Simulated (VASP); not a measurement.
Here is a VASP 6.6.1 calculation.

File INCAR:

```
  ALGO = Normal
  EDIFF = 1E-7
  EDIFFG = -0.08
  ENCUT = 600
  GGA = PE
  GGA_COMPAT = False
  IBRION = 2
  ISIF = 3
  ISMEAR = 0
  LASPH = True
  LCHARG = False
  LREAL = False
  LWAVE = False
  NELM = 120
  NELMIN = 4
  NSW = 36
  PREC = Accurate
  SIGMA = 0.2
```

File KPOINTS:

```
k-points
0
Gamma
  5 5 5
```

Contents of POSCAR:

```
Zn3O
1.0
    3.8760636200      0.0000000000      0.0000000000
    0.0000000000      3.8760636200      0.0000000000
    0.0000000000      0.0000000000      3.8760636200
Zn O
3 1
Direct
    0.0000000000      0.5000000000      0.5000000000
    0.5000000000      0.0000000000      0.5000000000
    0.5000000000      0.5000000000      0.0000000000
    0.5000000000      0.5000000000      0.5000000000
```

Potentials or basis: VASP PAW PBE potentials, release 64 (Zn, O).

Command:

```sh
$ cat potpaw_PBE.64/Zn/POTCAR potpaw_PBE.64/O/POTCAR > POTCAR
$ mpirun -np 1 vasp_std > vasp.out
```

(1) What does it give for the space group after relaxing (to 0.1 Å)?

(2) Estimate the band gap on the k mesh.

(3) Predict the relaxed cell.

## Answers

(1) Pm-3m (No. 221).

(2) zero (bands 21 and 22 overlap by 1.03 eV).

(3) a = 4.205 Å, b = 4.205 Å, c = 4.205 Å, α = 90.00°, β = 90.00°, γ = 90.00°.

The PBE cell relaxation behind this (4 atoms in its input) took 36 s (wall time) on one MPI rank of Intel Xeon (Emerald Rapids). The host was shared, so the time is rough.
